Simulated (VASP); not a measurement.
Sn, 2 atoms in the cell. The structure is hexagonal, space group P6_3/mmc (No. 194). Conventional cell: a = 3.364 Å, b = 3.364 Å, c = 5.669 Å, α = 90.00°, β = 90.00°, γ = 120.00°. Within 4.4 Å of Sn (site symmetry -6m2) lie 12 Sn at 3.36 to 3.44 Å. This isn't the form of Sn at room conditions, which is tetragonal (white tin).

```yaml
Program: VASP 6.6.1
Task: single point
Functional: PBE
Potentials_or_basis: VASP PAW PBE potentials, release 64 (Sn_d)
Cutoff: 520 eV
k_mesh: 15 × 15 × 8
Occupations: gaussian, width 0.1 eV
Spin: no spin polarisation
Dipole_correction: no
Further_INCAR_settings: ALGO = Fast; EDIFF = 1e-07; NBANDS = 21
```

Potentials or basis: VASP PAW PBE potentials, release 64 (Sn_d).

The run is started by

```console
$ cat potpaw_PBE.64/Sn_d/POTCAR > POTCAR
$ mpirun -np 1 vasp_std > vasp.out
```

Hardware: 1 thread of AMD EPYC 7R43 64-Core Processor (Zen 3), on a shared host.

Question: Estimate the wall time of this run.

Answer: Wall time 5.7 min on 1 thread of AMD EPYC 7R43 64-Core Processor (Zen 3), with other jobs on the host, peak memory 0.22 GiB. Counts: scf iterations 15, k points 135.
